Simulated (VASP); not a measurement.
# BaCa3O4 (P1) in VASP: single point with PBE

Aim: the single point of BaCa3O4 with PBE.

All numbers are computed with VASP 6.6.1; they aren't measurements. Logs are shortened: lines on timing, memory, paths and dates and some standing lists are left out, and cuts for length are marked.

### Step 1. The cell of the first run

The typed cell holds 8 atoms: a = 5.108 Å, b = 5.108 Å, c = 5.108 Å, α = 90.00°, β = 90.00°, γ = 90.00°.

### Step 2. Single point, PBE

INCAR reads:

```
PREC = Accurate
ENCUT = 520
EDIFF = 1E-6
ISMEAR = -1
SIGMA = 0.1
LREAL = F
LASPH = T
NELM = 120
ALGO = Normal
ISIF = 2
LWAVE = F
LCHARG = F
GGA = PE
NBANDS = 42
GGA_COMPAT = F
```

KPOINTS reads:

```
Automatic mesh
0
Gamma
  2 2 2
```

POSCAR reads:

```
BaCa3O4
1.0
    5.1082460000      0.0000000000      0.0000000000
    0.0000000000      5.1082460000      0.0000000000
    0.0000000000      0.0000000000      5.1082460000
Ba Ca O
1 3 4
Direct
    0.4949092115      0.4960923965      0.4953537868
    0.0221894169      0.0205724235      0.4955423055
    0.0076266883      0.4991110452     -0.0178341059
    0.4964680636     -0.0358659313     -0.0146306580
    0.0628215634      0.0269362517      0.0470237729
    0.4534523200      0.5345932831     -0.0062193559
    0.5043527661      0.0118545583      0.5644379695
   -0.0150327529      0.5140073520      0.5549918700
```

Potentials or basis: VASP PAW PBE potentials, release 64 (Ba_sv, Ca_sv, O).

Run with:

```
$ cat potpaw_PBE.64/Ba_sv/POTCAR potpaw_PBE.64/Ca_sv/POTCAR potpaw_PBE.64/O/POTCAR > POTCAR
$ mpirun -np 1 vasp_std > vasp.out
```

OUTCAR:

```text
PREC = Accurate
   ENCUT = 520
   EDIFF = 1E-6
   ISMEAR = -1
   LREAL = F
   LASPH = T
   NELM = 120
   ISIF = 2
   GGA = PE

 ion  position               nearest neighbor table
   1  0.495  0.496  0.495-   7 2.50   8 2.52   6 2.56   6 2.58   8 2.62   7 2.66   2 3.43   4 3.46
                             3 3.52   4 3.54   2 3.61   3 3.61   3 3.62   2 3.63   4 3.69   3 3.71
   2  0.022  0.021  0.496-   5 2.30   7 2.49   8 2.55   1 3.43   1 3.61   1 3.63   1 3.80
   3  0.008  0.499  0.982-   8 2.19   6 2.29   5 2.45   1 3.52   1 3.61   1 3.62   1 3.71
   4  0.496  0.964  0.985-   7 2.16   6 2.21   5 2.26   1 3.46   1 3.54   1 3.69   1 3.76
   5  0.063  0.027  0.047-   4 2.26   2 2.30   3 2.45
   6  0.453  0.535  0.994-   4 2.21   3 2.29   1 2.56   1 2.58
   7  0.504  0.012  0.564-   4 2.16   2 2.49   1 2.50   1 2.66
   8  0.985  0.514  0.555-   3 2.19   1 2.52   2 2.55   1 2.62

  LATTYP: Found a simple cubic cell.
 ALAT       =     5.1082460000

  Lattice vectors:

 A1 = (   5.1082460000,   0.0000000000,   0.0000000000)
 A2 = (   0.0000000000,   5.1082460000,   0.0000000000)
 A3 = (   0.0000000000,   0.0000000000,   5.1082460000)

Analysis of symmetry for initial positions (statically):
=====================================================================
 Subroutine PRICEL returns:
 Original cell was already a primitive cell.

 Routine SETGRP: Setting up the symmetry group for a
 simple cubic supercell.

 Subroutine GETGRP returns: Found  1 space group operations
 (whereof  1 operations were pure point group operations)
 out of a pool of 48 trial point group operations.

The static configuration has the point symmetry C_1 .

Analysis of symmetry for dynamics (positions and initial velocities):
=====================================================================
 Subroutine PRICEL returns:
 Original cell was already a primitive cell.

 Routine SETGRP: Setting up the symmetry group for a
 simple cubic supercell.

 Subroutine GETGRP returns: Found  1 space group operations
 (whereof  1 operations were pure point group operations)
 out of a pool of 48 trial point group operations.

The dynamic configuration has the point symmetry C_1 .

 Subroutine INISYM returns: Found  1 space group operations
 (whereof  1 operations are pure point group operations),
 and found     1 'primitive' translations

[... 90 lines left out ...]
   LREAL  =      F    real-space projection
   EDIFFG = 0.1E-04   stopping-criterion for IOM
   NSW    =      0    number of steps for IOM
   IBRION =     -1    ionic relax: 0-MD 1-quasi-New 2-CG
   NFREE  =      0    steps in history (QN), initial steepest desc. (CG)
   ISIF   =      2    stress and relaxation
   ISYM   =      2    0-nonsym 1-usesym 2-fastsym
   POTIM  = 0.5000    time-step for ionic-motion
   TEBEG  =    0.0;   TEEND  =   0.0 temperature during run
   PSTRESS=    0.0 pullay stress
   NELECT =      64.0000    total number of electrons
   NUPDOWN=      -1.0000    fix difference up-down
   EMIN   =  10.00;   EMAX   =-10.00  energy-range for DOS
   EFERMI =   0.00;   METHOD = LEGACY
   ISMEAR =    -1;   SIGMA  =   0.10  broadening in eV -4-tet -1-fermi 0-gaus
   EFERMI_NEDOS =   21; number of points for ismear=-14 and -15
   IALGO  =     38    algorithm
   IMIX   =      4    mixing-type and parameters
     AMIX     =   0.40;   BMIX     =  1.00
     AMIX_MAG =   1.60;   BMIX_MAG =  1.00
  volume/ion in A,a.u.               =      16.66       112.44
  Fermi-wavevector in a.u.,A,eV,Ry     =   1.281926  2.422489 22.358927  1.643335
  Thomas-Fermi vector in A             =   2.414268
   LORBIT       =      0    0 simple, 1 ext, 2 COOP (PROOUT), +10 PAW based schemes
   GGA     = PE    functional components
   LHFCALC =     F    Hartree Fock is set to
   AEXX    =    0.0000 exact exchange contribution
   IVDW    =     0    specifies the selected vdW correction
   LEPSILON=     F    determine dielectric tensor
   LRPA    =     F    only Hartree local field effects (RPA)
 non-spin polarized calculation
  energy-cutoff  :      520.00
  volume of cell :      133.30
 maximum number of plane-waves:      3695
 NGX is ok and might be reduce to    40

 number of electron      64.0000006 magnetization

 Free energy of the ion-electron system (eV)
  ---------------------------------------------------
  ext. energy  EPLUGINS =         0.00000000
  ---------------------------------------------------
  free energy    TOTEN  =       -48.15539623 eV

  energy without entropy =      -48.15539438  energy(sigma->0) =      -48.15539531

 E-fermi :   3.8693     XC(G=0):  -9.8620

 val. band max:        2.5100528722   @ k =   0.0000   0.0000   0.0000
 cond. band min:       5.2088092936   @ k =   0.0000   0.0000   0.0000
 fundamental gap:      2.6987564214
 Fermi energy:         3.8692991301

 k-point     1 :       0.0000    0.0000    0.0000
  band No.  band energies     occupation
      1     -36.9190      2.00000
      2     -36.4411      2.00000
      3     -36.0424      2.00000
      4     -22.4644      2.00000
      5     -18.0282      2.00000
      6     -18.0088      2.00000
[... 349 lines left out ...]
     41       9.1592      0.00000
     42       9.2140      0.00000

------------------------ aborting loop because EDIFF is reached ----------------------------------------

  FORCE on cell =-STRESS in cart. coord.  units (eV):
  Direction    XX          YY          ZZ          XY          YZ          ZX
  --------------------------------------------------------------------------------------
  -------------------------------------------------------------------------------------
  Total        1.9181614      2.1295650      5.3940690      0.0497135     -0.2315434     -0.0835100
  in kB       23.0558070     25.5968234     64.8353221      0.5975433     -2.7830927     -1.0037685
  external PRESSURE =      37.8293175 kB  Pullay stress =       0.0000000 kB

 VOLUME and BASIS-vectors are now :
 -----------------------------------------------------------------------------
  energy-cutoff  :      520.00
  volume of cell :      133.30
      direct lattice vectors                 reciprocal lattice vectors
     5.108246000  0.000000000  0.000000000     0.195761911  0.000000000  0.000000000
     0.000000000  5.108246000  0.000000000     0.000000000  0.195761911  0.000000000
     0.000000000  0.000000000  5.108246000     0.000000000  0.000000000  0.195761911

 POSITION                                       TOTAL-FORCE (eV/Angst)
 -----------------------------------------------------------------------------------
      2.52812      2.53416      2.53039         0.168201      0.045116     -0.871518
      0.11335      0.10509      2.53135        -0.201941     -0.336682      0.310039
      0.03896      2.54958      5.01714         0.231543     -0.080419      0.580742
      2.53608      4.92503      5.03351         0.036526      0.859916      0.604296
      0.32091      0.13760      0.24021        -1.112219     -0.039059     -0.015141
      2.31635      2.73083      5.07648         0.378231     -0.069860      0.241587
      2.57636      0.06056      2.88329         0.190161     -0.437040     -0.541789
      5.03146      2.62568      2.83503         0.309498      0.058027     -0.308217
 -----------------------------------------------------------------------------------
    total drift:                               -0.000068     -0.000121     -0.000507

  FREE ENERGIE OF THE ION-ELECTRON SYSTEM (eV)
  ---------------------------------------------------
  free  energy   TOTEN  =       -48.1553962322 eV

  energy  without entropy=      -48.1553943787  energy(sigma->0) =      -48.15539531
```

OSZICAR:

```text
N       E                     dE             d eps       ncg     rms          rms(c)
DAV:   1     0.653086580889E+03    0.65309E+03   -0.31891E+04   672   0.149E+03
DAV:   2    -0.306746703118E+01   -0.65615E+03   -0.63194E+03   840   0.422E+02
DAV:   3    -0.550547636690E+02   -0.51987E+02   -0.51587E+02   958   0.117E+02
DAV:   4    -0.571668924321E+02   -0.21121E+01   -0.21057E+01  1032   0.220E+01
DAV:   5    -0.572782672872E+02   -0.11137E+00   -0.11136E+00   968   0.372E+00    0.194E+01
DAV:   6    -0.482463698950E+02    0.90319E+01   -0.50294E+01   846   0.370E+01    0.998E+00
DAV:   7    -0.482117343747E+02    0.34636E-01   -0.64221E+00   872   0.128E+01    0.500E+00
DAV:   8    -0.481670578575E+02    0.44677E-01   -0.82904E-01   864   0.476E+00    0.141E+00
DAV:   9    -0.481475173597E+02    0.19540E-01   -0.16033E-01  1000   0.213E+00    0.383E-01
DAV:  10    -0.481534902015E+02   -0.59728E-02   -0.30376E-02   936   0.758E-01    0.254E-01
DAV:  11    -0.481556192133E+02   -0.21290E-02   -0.89469E-03   912   0.496E-01    0.149E-01
DAV:  12    -0.481553741503E+02    0.24506E-03   -0.22873E-03   944   0.252E-01    0.478E-02
DAV:  13    -0.481554013442E+02   -0.27194E-04   -0.80065E-04   832   0.122E-01    0.294E-02
DAV:  14    -0.481553958873E+02    0.54569E-05   -0.11495E-04   824   0.545E-02    0.104E-02
DAV:  15    -0.481553960273E+02   -0.14004E-06   -0.11212E-05   840   0.167E-02    0.258E-03
DAV:  16    -0.481553962322E+02   -0.20492E-06   -0.89400E-07   544   0.572E-03
   1 F= -.48155396E+02 E0= -.48155395E+02  d E =-.185353E-05
```

Wall time 1.7 min (1 thread of Intel Xeon (Emerald Rapids), shared host); peak memory 0.26 GiB.

What came out:

```yaml
Free_energy: -48.1554 eV
Pressure: 3.8 GPa
Largest_force: 1.113 eV/Å
Band_gap_on_the_k_mesh: 2.70 eV
```

Forces in eV/Å, atoms in the order of the input:
```
Ba   0.168  0.045 -0.872
Ca  -0.202 -0.337  0.310
Ca   0.232 -0.080  0.581
Ca   0.037  0.860  0.604
O   -1.112 -0.039 -0.015
O    0.378 -0.070  0.242
O    0.190 -0.437 -0.542
O    0.309  0.058 -0.308
```

Levels at points of the mesh, in eV from the valence-band top:
| k point | band 30 | band 31 | band 32 | band 33 | band 34 | band 35 |
| --- | --- | --- | --- | --- | --- | --- |
| (0.00, 0.00, 0.00) | -0.56 | -0.41 | 0.00 | 2.70 | 2.75 | 3.30 |
| (0.50, 0.00, 0.00) | -1.06 | -0.52 | -0.09 | 3.78 | 4.07 | 4.18 |
| (0.00, 0.50, 0.00) | -1.22 | -0.52 | -0.12 | 3.74 | 3.92 | 4.18 |
| (0.00, 0.00, 0.50) | -1.08 | -0.33 | -0.29 | 3.33 | 3.84 | 4.02 |
| (0.50, 0.50, 0.00) | -1.47 | -1.32 | -0.24 | 4.14 | 4.32 | 4.70 |
| (0.00, 0.50, 0.50) | -1.53 | -1.49 | -0.35 | 4.21 | 4.62 | 5.14 |
| (0.50, 0.00, 0.50) | -1.57 | -1.27 | -0.32 | 4.35 | 4.69 | 5.02 |
| (0.50, 0.50, 0.50) | -1.70 | -1.62 | -1.59 | 4.69 | 5.00 | 5.47 |

Caveat: the k points lie up to 0.62 Å⁻¹ apart; spin-orbit coupling is left out, which moves the levels of the heavy elements; forces of over 1 eV/Å act on the atoms, so gaps and moduli don't describe the material at rest.
